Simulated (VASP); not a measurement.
A run of VASP 6.6.1 is set up as follows.

The input POSCAR:

```
PtSO
1.0
    3.3411720769      0.0000000000      0.0000000000
   -1.6705860384      2.8935398970      0.0000000000
    0.0000000000      0.0000000000     29.9695999992
Pt O S
1 1 1
Direct
    0.0000000000      0.0000000000      0.3663234440
    0.3333333333      0.6666666667      0.4072863887
    0.3333333333      0.6666666667      0.3275059647
```

INCAR.step1

```
PREC = Accurate
ENCUT = 580
ISMEAR = -1
SIGMA = 0.02
LREAL = F
LASPH = T
NELM = 120
LDIPOL = T
IDIPOL = 3
DIPOL = 0.5 0.5 0.367
NBANDS = 18
GGA = PE
ALGO = Normal
EDIFF = 1E-5
LWAVE = T
LCHARG = F
GGA_COMPAT = F
NELMDL = -8
```

INCAR.step2

```
PREC = Accurate
ENCUT = 580
EDIFF = 1E-6
ISMEAR = -1
SIGMA = 0.02
LREAL = F
LASPH = T
NELM = 120
ALGO = Normal
ISIF = 2
LWAVE = F
LCHARG = F
LDIPOL = T
IDIPOL = 3
DIPOL = 0.5 0.5 0.367
METAGGA = R2SCAN
LMIXTAU = T
NBANDS = 18
ISTART = 1
GGA_COMPAT = F
```

File KPOINTS:

```
Automatic mesh
0
Gamma
  12 12 1
```

Potentials or basis: VASP PAW PBE potentials, release 64 (Pt, O, S).

Launch:

```bash
$ cat potpaw_PBE.64/Pt/POTCAR potpaw_PBE.64/O/POTCAR potpaw_PBE.64/S/POTCAR > POTCAR
$ cp INCAR.step1 INCAR
$ mpirun -np 1 vasp_std > vasp.out
$ cp INCAR.step2 INCAR
$ mpirun -np 1 vasp_std > vasp.out
```

Problem. Predict the band gap on the k mesh.

Solution. 0.64 eV (least direct gap 0.86 eV).

Problem. Estimate the largest force.

Solution. 0.042 eV/Å.

Forces on the atoms (eV/Å):
```
Pt   0.000  0.000 -0.040
O    0.000  0.000  0.042
S    0.000  0.000 -0.002
```

Caveat: the PAW data sets were made with another functional, which shifts forces and pressure a little; spin-orbit coupling is left out, which moves the levels of the heavy elements.

The r2SCAN single point behind this (3 atoms in its input) took 9 min of wall time on one MPI rank of AMD EPYC 7R13 (Zen 3). The host was shared, so the time is rough.
